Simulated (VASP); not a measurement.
A run of VASP 6.6.1:

INCAR

```
PREC = Accurate ; ENCUT = 520
EDIFF = 1E-6 ; ISMEAR = 0
SIGMA = 0.02 ; LREAL = F
LASPH = T ; NELM = 60
ALGO = Normal ; ISIF = 2
LWAVE = F ; LCHARG = T
GGA = PE ; LELF = T
LVHAR = T ; NBANDS = 46
```

The input KPOINTS:

```
Automatic mesh
0
Gamma
  6 6 6
```

POSCAR

```
Cd4Se3S
1.0
    6.1279354242      0.0000000000      0.0000000000
    0.0000000000      6.1279354242      0.0000000000
    0.0000000000      0.0000000000      6.1279354242
Cd Se S
4 3 1
Direct
    0.7560955804      0.7560955804      0.2439044196
    0.7560955804      0.2439044196      0.7560955804
    0.2439044196      0.7560955804      0.7560955804
    0.2439044196      0.2439044196      0.2439044196
    0.0000000000      0.5000000000      0.5000000000
    0.5000000000      0.0000000000      0.5000000000
    0.5000000000      0.5000000000      0.0000000000
    0.0000000000      0.0000000000      0.0000000000
```

Potentials or basis: VASP PAW PBE potentials, release 64 (Cd, Se, S).

Command:

```sh
$ cat potpaw_PBE.64/Cd/POTCAR potpaw_PBE.64/Se/POTCAR potpaw_PBE.64/S/POTCAR > POTCAR
$ mpirun -np 1 vasp_std > vasp.out
```

Hardware: 1 thread of AMD EPYC 7R43 64-Core Processor (Zen 3), on a shared host.

How long does it take, and how much memory?

Run time: 3.2 min on 1 thread of AMD EPYC 7R43 64-Core Processor (Zen 3), on a shared host, peak memory 0.39 GiB. Counts: scf iterations 14, k points 20.
